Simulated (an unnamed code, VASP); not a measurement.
## One calculation of ZnCu, two programs

```xyz
2
Lattice="2.7539 0.0000 0.0000 0.0000 2.7539 0.0000 0.1030 0.0000 3.4341" Properties=species:S:1:pos:R:3 pbc="T T T"
Zn    1.4285    1.3769    1.7170
Cu    0.0000    0.0000    0.0000
```

Change from the starting cell: shear of c along a, cell held, atoms relaxed: +3.0 %.

Alike in both runs: task single point; functional PBE; k mesh 16 × 16 × 12; occupations gaussian, width 0.1 eV; no spin polarisation.

|  | VASP | unnamed code |
| --- | --- | --- |
| version | VASP 6.6.1 | unnamed code |
| potentials or method | VASP PAW PBE potentials, release 64 (Zn, Cu) | scalar-relativistic, plane waves, PAW |
| plane-wave cutoff (eV) | 520 | 420 |
| valence electrons in the cell | 23 | 31 |

VASP gave:

```
gap on the k mesh at the Fermi level (eV)                     : none
pressure (GPa)                                                : 0.9
traceless stress, the component that is largest in VASP (GPa) : -2.28
```

**Question.** Estimate the unnamed code's values.

**Answer.** gap on the k mesh at the Fermi level (eV): none; pressure (GPa): 0.1; traceless stress, the component that is largest in VASP (GPa): -2.26.

A gap of «none» marks a metal or a gap that the smearing closes. VASP's potentials hold 23 valence electrons a cell and the unnamed code's 31, so a difference there can come from the potentials and not from the codes.
